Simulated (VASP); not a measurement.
Here is a VASP 6.6.1 calculation.

Contents of INCAR:

```
  PREC = Accurate
  ENCUT = 500
  EDIFF = 1E-6
  ISMEAR = 0
  SIGMA = 0.05
  LREAL = F
  LASPH = T
  NELM = 120
  ALGO = Normal
  ISIF = 2
  LWAVE = F
  LCHARG = F
  GGA = PE
  NBANDS = 16
  GGA_COMPAT = F
```

The input KPOINTS:

```
regular mesh
0
Gamma
  14 14 14
```

The input POSCAR:

```
InAs
1.0
    0.0000000000      3.0180000000      3.0180000000
    3.0180000000      0.0000000000      3.0180000000
    3.0180000000      3.0180000000      0.0000000000
In As
1 1
Direct
    0.0000000000      0.0000000000      0.0000000000
    0.2500000000      0.2500000000      0.2500000000
```

Potentials or basis: VASP PAW PBE potentials, release 64 (In_d, As).

Command:

```sh
$ cat potpaw_PBE.64/In_d/POTCAR potpaw_PBE.64/As/POTCAR > POTCAR
$ mpirun -np 1 vasp_std > vasp.out
```

Problem. Predict the pressure.

Solution. 4.3 GPa.

Problem. Estimate the band gap on the k mesh.

Solution. Zero (filled and empty bands touch).

Caveat: the cell stands under pressure; semilocal functionals underestimate gaps, and a narrow one can read as zero; spin-orbit coupling is left out, which moves the levels of the heavy elements.

Timing: the PBE single point behind this (2 atoms in its input) needed 1.9 min of wall time on one MPI rank of Intel Xeon 8481C. The host was shared, so the time is rough.
